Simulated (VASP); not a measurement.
# Os (P6_3/mmc) in VASP: further runs, part 2 of 3

VASP 6.6.1. The steps go on from the part before.

## Step 3: Single point, PBE (strain +0.000 along x and y, -0.040 along z)

INCAR

```
SYSTEM = Os
ALGO = Normal ; EDIFF = 1E-6
ENCUT = 520 ; GGA = PE
ISIF = 2 ; ISMEAR = 0
LASPH = .TRUE. ; LCHARG = .FALSE.
LREAL = .FALSE. ; LWAVE = .FALSE.
NBANDS = 15 ; NELM = 100
PREC = Accurate ; SIGMA = 0.15
```

KPOINTS

```
k-points
0
G
  18 18 12
  0 0 0
```

POSCAR

```
Os
1.0
    2.7340999755      0.0000000000      0.0000000000
   -1.3670499878      2.3678000353      0.0000000000
    0.0000000000      0.0000000000      4.1469120000
Os
2
Direct
    0.3333333333      0.6666666667      0.2500000000
    0.6666666667      0.3333333333      0.7500000000
```

Potentials or basis: VASP PAW PBE potentials, release 64 (Os).

The run is started by

```sh
$ cat potpaw_PBE.64/Os/POTCAR > POTCAR
$ mpirun -np 1 vasp_std > vasp.out
```

OUTCAR:

```text
SYSTEM = Os
   EDIFF = 1E-6
   ENCUT = 520
   GGA = PE
   ISIF = 2
   ISMEAR = 0
   LASPH = .TRUE.
   LREAL = .FALSE.
   NELM = 100
   PREC = Accurate

 ion  position               nearest neighbor table
   1  0.333  0.667  0.250-   2 2.61   2 2.61   2 2.61   2 2.61   2 2.61   2 2.61
   2  0.667  0.333  0.750-   1 2.61   1 2.61   1 2.61   1 2.61   1 2.61   1 2.61

  LATTYP: Found a hexagonal cell.
 ALAT       =     2.7340999755
 C/A-ratio  =     1.5167375140

  Lattice vectors:

 A1 = (   2.7340999755,   0.0000000000,   0.0000000000)
 A2 = (  -1.3670499878,   2.3678000353,   0.0000000000)
 A3 = (   0.0000000000,   0.0000000000,   4.1469120000)

Analysis of symmetry for initial positions (statically):
=====================================================================
 Subroutine PRICEL returns:
 Original cell was already a primitive cell.

 Routine SETGRP: Setting up the symmetry group for a
 hexagonal supercell.

 Subroutine GETGRP returns: Found 24 space group operations
 (whereof 12 operations were pure point group operations)
 out of a pool of 24 trial point group operations.

The static configuration has the point symmetry D_3d.
 The point group associated with its full space group is D_6h.

Analysis of symmetry for dynamics (positions and initial velocities):
=====================================================================
 Subroutine PRICEL returns:
 Original cell was already a primitive cell.

 Routine SETGRP: Setting up the symmetry group for a
 hexagonal supercell.

 Subroutine GETGRP returns: Found 24 space group operations
 (whereof 12 operations were pure point group operations)
 out of a pool of 24 trial point group operations.

The dynamic configuration has the point symmetry D_3d.
 The point group associated with its full space group is D_6h.

 Subroutine INISYM returns: Found 24 space group operations
 (whereof 12 operations are pure point group operations),
 and found     1 'primitive' translations

----------------------------------------------------------------------------------------

                                     Primitive cell

  volume of cell :      26.8463

  direct lattice vectors                    reciprocal lattice vectors
     2.734099975  0.000000000  0.000000000     0.365751073  0.211166481  0.000000000
    -1.367049988  2.367800035  0.000000000     0.000000000  0.422332961  0.000000000
     0.000000000  0.000000000  4.146912000     0.000000000  0.000000000  0.241143289

  length of vectors
     2.734099975  2.734099976  4.146912000     0.422332961  0.422332961  0.241143289

  position of ions in fractional coordinates (direct lattice)
     0.333333333  0.666666667  0.250000000
     0.666666667  0.333333333  0.750000000

  ion indices of the primitive-cell ions
   primitive index   ion index
                 1           1
                 2           2

----------------------------------------------------------------------------------------

 KPOINTS: k-points

Automatic generation of k-mesh.
 Grid dimensions read from file:
 generate k-points for:   18   18   12

[... 25 lines left out ...]
  0.277778  0.000000  0.000000      6.000000
[... 16 lines left out ...]
  0.333333  0.111111  0.000000     12.000000
  0.388889  0.111111  0.000000     12.000000
 [... further k-points ...]
   k-points           NKPTS =    259   k-points in BZ     NKDIM =    259   number of bands    NBANDS=     15
   number of dos      NEDOS =    301   number of ions     NIONS =      2
   total plane-waves  NPLWV =  12800
   dimension x,y,z NGX =    20 NGY =   20 NGZ =   32
   dimension x,y,z NGXF=    40 NGYF=   40 NGZF=   64
   ions per type =               2
   NGX,Y,Z   is equivalent  to a cutoff of  12.16, 12.16, 12.83 a.u.
   NGXF,Y,Z  is equivalent  to a cutoff of  24.32, 24.32, 25.66 a.u.
 SYSTEM =  Os
   PREC   = accura    normal or accurate (medium, high low for compatibility)
   ISTART =      0    job   : 0-new  1-cont  2-samecut
   ICHARG =      2    charge: 1-file 2-atom 10-const
   ISPIN  =      1    spin polarized calculation?
   LNONCOLLINEAR =      F non collinear calculations
   LSORBIT =      F    spin-orbit coupling
   LASPH  =      T    aspherical Exc in radial PAW
   ENCUT  =  520.0 eV  38.22 Ry    6.18 a.u.   5.08  5.08  7.71*2*pi/ulx,y,z
   NELM   =    100;   NELMIN=  2; NELMDL= -5     # of ELM steps
   EDIFF  = 0.1E-05   stopping-criterion for ELM
   LREAL  =      F    real-space projection
   EDIFFG = 0.1E-04   stopping-criterion for IOM
   NSW    =      0    number of steps for IOM
   IBRION =     -1    ionic relax: 0-MD 1-quasi-New 2-CG
   NFREE  =      0    steps in history (QN), initial steepest desc. (CG)
   ISIF   =      2    stress and relaxation
   ISYM   =      2    0-nonsym 1-usesym 2-fastsym
   POTIM  = 0.5000    time-step for ionic-motion
   TEBEG  =    0.0;   TEEND  =   0.0 temperature during run
   PSTRESS=    0.0 pullay stress
   NELECT =      16.0000    total number of electrons
   NUPDOWN=      -1.0000    fix difference up-down
   EMIN   =  10.00;   EMAX   =-10.00  energy-range for DOS
   EFERMI =   0.00;   METHOD = LEGACY
   ISMEAR =     0;   SIGMA  =   0.15  broadening in eV -4-tet -1-fermi 0-gaus
   EFERMI_NEDOS =   21; number of points for ismear=-14 and -15
   IALGO  =     38    algorithm
   IMIX   =      4    mixing-type and parameters
     AMIX     =   0.40;   BMIX     =  1.00
     AMIX_MAG =   1.60;   BMIX_MAG =  1.00
  volume/ion in A,a.u.               =      13.42        90.58
  Fermi-wavevector in a.u.,A,eV,Ry     =   1.377696  2.603468 25.824489  1.898046
  Thomas-Fermi vector in A             =   2.502826
   LORBIT       =      0    0 simple, 1 ext, 2 COOP (PROOUT), +10 PAW based schemes
   GGA     = PE    functional components
   LHFCALC =     F    Hartree Fock is set to
   AEXX    =    0.0000 exact exchange contribution
   IVDW    =     0    specifies the selected vdW correction
   LEPSILON=     F    determine dielectric tensor
   LRPA    =     F    only Hartree local field effects (RPA)
 non-spin polarized calculation
 Gauss-broadening in eV      SIGMA  =   0.15
  energy-cutoff  :      520.00
  volume of cell :       26.85
 maximum number of plane-waves:       739
   NGX = 11   NGY = 11   NGZ = 15

 number of electron      15.9999999 magnetization

 Free energy of the ion-electron system (eV)
  ---------------------------------------------------
  ext. energy  EPLUGINS =         0.00000000
  ---------------------------------------------------
  free energy    TOTEN  =       -22.29073022 eV

  energy without entropy =      -22.27813018  energy(sigma->0) =      -22.28443020

 E-fermi :  10.1369     XC(G=0): -14.2937

 val. band max:       10.1320939559   @ k =   0.2778   0.0000   0.0000
 cond. band min:      10.1542469651   @ k =   0.3889   0.0556   0.3333
 fundamental gap:      0.0221530092
 Fermi energy:        10.1369021838

 k-point     1 :       0.0000    0.0000    0.0000
  band No.  band energies     occupation
      1      -1.2097      2.00000
      2       1.9350      2.00000
      3       6.7837      2.00000
      4       6.7837      2.00000
      5       7.6310      2.00000
      6       7.8122      2.00000
      7       7.8122      2.00000
      8       8.0572      2.00000
      9       8.0572      2.00000
     10      10.6542      0.00000
     11      11.8901      0.00000
     12      11.8901      0.00000
     13      20.1951      0.00000
     14      23.9336      0.00000
[... 401 lines left out ...]
      2       3.0420      2.00000
      3       3.3733      2.00000
      4       6.0370      2.00000
      5       6.2757      2.00000
      6       7.5943      2.00000
      7       8.3496      2.00000
      8      11.8417      0.00000
      9      12.0801      0.00000
     10      13.1150      0.00000
     11      14.0169      0.00000
     12      17.0412      0.00000
     13      20.1512      0.00000
     14      20.6327      0.00000
     15      23.3866      0.00000

 [... further k-points ...]

------------------------ aborting loop because EDIFF is reached ----------------------------------------

  FORCE on cell =-STRESS in cart. coord.  units (eV):
  Direction    XX          YY          ZZ          XY          YZ          ZX
  --------------------------------------------------------------------------------------
  -------------------------------------------------------------------------------------
  Total        3.5497381      3.5497381      8.3617307     -0.0000000     -0.0000000     -0.0000000
  in kB      211.8471669    211.8471669    499.0252533     -0.0000000     -0.0000000     -0.0000000
  external PRESSURE =     307.5731957 kB  Pullay stress =       0.0000000 kB

 VOLUME and BASIS-vectors are now :
 -----------------------------------------------------------------------------
  energy-cutoff  :      520.00
  volume of cell :       26.85
      direct lattice vectors                 reciprocal lattice vectors
     2.734099975  0.000000000  0.000000000     0.365751073  0.211166481  0.000000000
    -1.367049988  2.367800035  0.000000000     0.000000000  0.422332961  0.000000000
     0.000000000  0.000000000  4.146912000     0.000000000  0.000000000  0.241143289

 POSITION                                       TOTAL-FORCE (eV/Angst)
 -----------------------------------------------------------------------------------
     -0.00000      1.57853      1.03673         0.000000      0.000000      0.000000
      1.36705      0.78927      3.11018        -0.000000     -0.000000      0.000000
 -----------------------------------------------------------------------------------
    total drift:                                0.000000     -0.000000     -0.000000

  FREE ENERGIE OF THE ION-ELECTRON SYSTEM (eV)
  ---------------------------------------------------
  free  energy   TOTEN  =       -22.2907302229 eV

  energy  without entropy=      -22.2781301754  energy(sigma->0) =      -22.28443020
```

OSZICAR:

```text
N       E                     dE             d eps       ncg     rms          rms(c)
DAV:   1     0.106293850556E+03    0.10629E+03   -0.74316E+03  7770   0.103E+03
DAV:   2    -0.189705781420E+02   -0.12526E+03   -0.10944E+03  7854   0.333E+02
DAV:   3    -0.235934497056E+02   -0.46229E+01   -0.44944E+01 10514   0.570E+01
DAV:   4    -0.236259085929E+02   -0.32459E-01   -0.32001E-01  8330   0.486E+00
DAV:   5    -0.236260729570E+02   -0.16436E-03   -0.16436E-03 10731   0.332E-01    0.257E+01
DAV:   6    -0.226291813965E+02    0.99689E+00   -0.72018E-01  9849   0.721E+00    0.124E+01
DAV:   7    -0.222985470310E+02    0.33063E+00   -0.59525E-01 10087   0.640E+00    0.600E-01
DAV:   8    -0.222932551881E+02    0.52918E-02   -0.69359E-03  7952   0.644E-01    0.408E-01
DAV:   9    -0.222907374116E+02    0.25178E-02   -0.19939E-03  9590   0.438E-01    0.387E-02
DAV:  10    -0.222907466779E+02   -0.92664E-05   -0.67386E-05  9947   0.683E-02    0.897E-03
DAV:  11    -0.222907318082E+02    0.14870E-04   -0.26382E-06  9010   0.177E-02    0.245E-03
DAV:  12    -0.222907303813E+02    0.14269E-05   -0.10270E-07  5124   0.347E-03    0.838E-04
DAV:  13    -0.222907302229E+02    0.15844E-06   -0.97266E-09  4760   0.885E-04
   1 F= -.22290730E+02 E0= -.22284430E+02  d E =-.126000E-01
```

stdout:

```text
POSCAR found type information on POSCAR Os
 POSCAR found :  1 types and       2 ions
 scaLAPACK will be used
 LDA part: xc-table for (Slater+PW92), standard interpolation
 POSCAR, INCAR and KPOINTS ok, starting setup
 FFT: planning ... GRIDC
 FFT: planning ... GRID_SOFT
 FFT: planning ... GRID
 WAVECAR not read
 entering main loop
```

Wall time 2.3 min (1 thread of AMD EPYC 7R13, shared host); peak memory 0.18 GiB.

Results:

| Property | Result |
| --- | --- |
| Free energy | -22.2907 eV |
| Pressure | 30.8 GPa |
| Band gap on the k mesh | zero (bands 8 and 9 overlap by 4.22 eV) |

Stress tensor (GPa, compression positive):
```
21.18  0.00  0.00
 0.00 21.18  0.00
 0.00  0.00 49.90
```

Caveat: the cell differs from its parent crystal (strain +0.000 along x and y, -0.040 along z); the stress differs along the axes, from 21 to 50 GPa; spin-orbit coupling is left out, which moves the levels of the heavy elements.

(Part 2 of 3 ends here.)

The gap in the log of VASP goes by the Fermi energy; the results here count the filled bands.